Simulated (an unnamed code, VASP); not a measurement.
BN in VASP and in the unnamed code

File POSCAR:

```
BN
1.0
    2.5029276287      0.0000000000      0.0000000000
   -1.2514638144      2.1675989103      0.0000000000
    0.0000000000      0.0000000000      4.3468595186
B N
2 2
Direct
    0.6666666667      0.3333333333      0.9997995909
    0.3333333333      0.6666666667      0.4997995909
    0.6666666667      0.3333333333      0.6252004091
    0.3333333333      0.6666666667      0.1252004091
```

The input INCAR.step1:

```
ALGO = Normal
EDIFF = 1E-5
ENCUT = 1460
GGA = PE
GGA_COMPAT = False
ISMEAR = 0
LASPH = True
LCHARG = False
LREAL = False
LWAVE = True
NBANDS = 16
NELM = 120
PREC = Accurate
SIGMA = 0.05
```

INCAR.step2

```
ALGO = Normal
EDIFF = 1E-6
ENCUT = 1460
GGA_COMPAT = False
ISIF = 2
ISMEAR = 0
ISTART = 1
LASPH = True
LCHARG = False
LMIXTAU = True
LREAL = False
LWAVE = False
METAGGA = R2SCAN
NBANDS = 16
NELM = 120
PREC = Accurate
SIGMA = 0.05
```

The input KPOINTS:

```
k-points
0
Gamma
  12 12 6
```

Input for the unnamed code:

```yaml
crystal:
  lattice:
    - [2.5029276287, 0.0, 0.0]
    - [-1.2514638144, 2.1675989103, 0.0]
    - [0.0, 0.0, 4.3468595186]
  atoms:
    - { symbol: B, position: [0.6666666667, 0.3333333333, 0.9997995909] }
    - { symbol: B, position: [0.3333333333, 0.6666666667, 0.4997995909] }
    - { symbol: "N", position: [0.6666666667, 0.3333333333, 0.6252004091] }
    - { symbol: "N", position: [0.3333333333, 0.6666666667, 0.1252004091] }
basis:
  ecutwfc: 500
kpoints:
  mp_grid: { grid: [12, 12, 6] }
hamiltonian:
  xc: r2scan
scf:
  occupations: { method: gaussian, width: 0.05 }
output:
  forces: true
  stress: true
  eigenvalues: true
```

Alike in both runs: task single point; functional r2SCAN; k mesh 12 × 12 × 6; occupations gaussian, width 0.05 eV; no spin polarisation.

|  | VASP | unnamed code |
| --- | --- | --- |
| version | VASP 6.6.1 | unnamed code |
| potentials or method | VASP PAW PBE potentials, release 64 (B_h, N_h) | scalar-relativistic, plane waves, PAW |
| plane-wave cutoff (eV) | 1460 | 500 |
| valence electrons in the cell | 16 | 16 |

|  | VASP | unnamed code | unnamed code less VASP |
| --- | --- | --- | --- |
| gap on the k mesh at the Fermi level (eV) | 5.55 | 5.56 | +0.015 |
| least direct gap on the mesh (eV) | 7.64 | 7.65 | +0.007 |
| pressure (GPa) | 0.6 | 1.1 | +0.47 |
| traceless stress, the component that is largest in VASP (GPa) | -31.70 | -31.68 | +0.022 |
| rms of the force components (eV/Å) | 0.071 | 0.072 | +0.0009 |

VASP's potentials were made for PBE, not for r2SCAN. Atom by atom the forces differ by 0.001 eV/Å (rms over components). The functional is the same, so the differences come from potentials, cutoffs and numerics.

Run times:

- unnamed code: 4.2 s of wall time on 1 thread of an Arm Neoverse V2, started by `dft run input.yaml --threads 1 --pin off --max-ram 2560MiB --backend cpu --events-out ev --progress --plain --runs-dir out`.

Each run was timed once on a shared host, so it is rough. A time includes anything else that the run computed. The unnamed code was a development build.
